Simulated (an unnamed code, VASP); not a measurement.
## Ba: VASP beside the unnamed code

INCAR

```
PREC     = Accurate       # precision mode
ENCUT    = 520            # plane-wave cutoff, eV
EDIFF    = 1E-6           # SCF threshold, eV
ISMEAR   = -4             # smearing method
SIGMA    = 0.1            # smearing width, eV
LREAL    = F              # projectors in reciprocal space
LASPH    = T              # aspherical terms in the spheres
NELM     = 100            # most SCF steps
ALGO     = Normal         # electronic algorithm
ISIF     = 2              # what is computed and relaxed
LWAVE    = F              # write WAVECAR
LCHARG   = F              # write CHGCAR
LDIPOL   = T            
IDIPOL   = 3            
DIPOL    = 0.5 0.5 0.500
GGA      = PE             # functional
NBANDS   = 28             # bands
```

KPOINTS

```
Automatic mesh
0
Gamma
  9 9 1
```

The input POSCAR:

```
Ba
1.0
    4.3517731883      0.0000000000      0.0000000000
   -1.4505910628      4.1028911088      0.0000000000
    0.0000000000      0.0000000000     21.5050000000
Ba
4
Direct
    0.2500000000      0.2500000000      0.2557554166
    0.7500000000      0.7500000000      0.4169394852
    0.2500000000      0.2500000000      0.5830608006
    0.7500000000      0.7500000000      0.7442445834
```

Input for the unnamed code:

```yaml
crystal:
  lattice:
    - [4.3517731883, 0.0, 0.0]
    - [-1.4505910628, 4.1028911088, 0.0]
    - [0.0, 0.0, 21.505]
  atoms:
    - { symbol: Ba, position: [0.25, 0.25, 0.2557554166] }
    - { symbol: Ba, position: [0.75, 0.75, 0.4169394852] }
    - { symbol: Ba, position: [0.25, 0.25, 0.5830608006] }
    - { symbol: Ba, position: [0.75, 0.75, 0.7442445834] }
kpoints:
  mp_grid: { grid: [9, 9, 1] }
scf:
  occupations: { method: tetrahedron_uncorrected }
hamiltonian:
  xc: pbe
  pseudopotentials: { kind: all_electron, lapw: { basis_error: 0.001 } }
output:
  forces: true
  stress: true
  eigenvalues: true
efield:
  axis: 3
  amplitude: 0
  dipole_correction: true
```

Alike in both runs: task single point; functional PBE; k mesh 9 × 9 × 1; no spin polarisation.

```csv
,VASP,unnamed code
version,VASP 6.6.1,unnamed code
potentials or method,"VASP PAW PBE potentials, release 64 (Ba_sv), cutoff 520 eV","all-electron LAPW, scalar-relativistic"
occupations,tetrahedron,tetrahedron-uncorrected
```

```tsv
	VASP	unnamed code	unnamed code less VASP
gap on the k mesh at the Fermi level (eV)	none	none	-
rms of the force components (eV/Å)	0.005	0.004	-0.0015
```

Atom by atom the forces differ by 0.003 eV/Å (rms over components). A gap of «none» marks a metal or a gap that the smearing closes. The unnamed code ran all-electron here, and VASP with PAW potentials. The unnamed code's warnings: band table not solved further, vacuum density over bound.

Spin-orbit coupling is off throughout.

Run times:

|  | VASP | unnamed code |
| --- | --- | --- |
| wall time | not given | 34 s |
| run on | 1 core | 2 threads |
| processor | AMD EPYC 9R45 (Zen 5) | Arm Neoverse V1 |
| launch command | `mpirun -np 1 vasp_std > vasp.out` | `dft run input.yaml --threads 2 --pin off --max-ram 4096MiB --backend cpu --events-out ev --progress --plain --runs-dir out` |

Each time is that of a single run on a host shared with other jobs, which can slow it. A run may also have computed things that aren't shown. The unnamed code was a development build. These times show the scale of the cost.
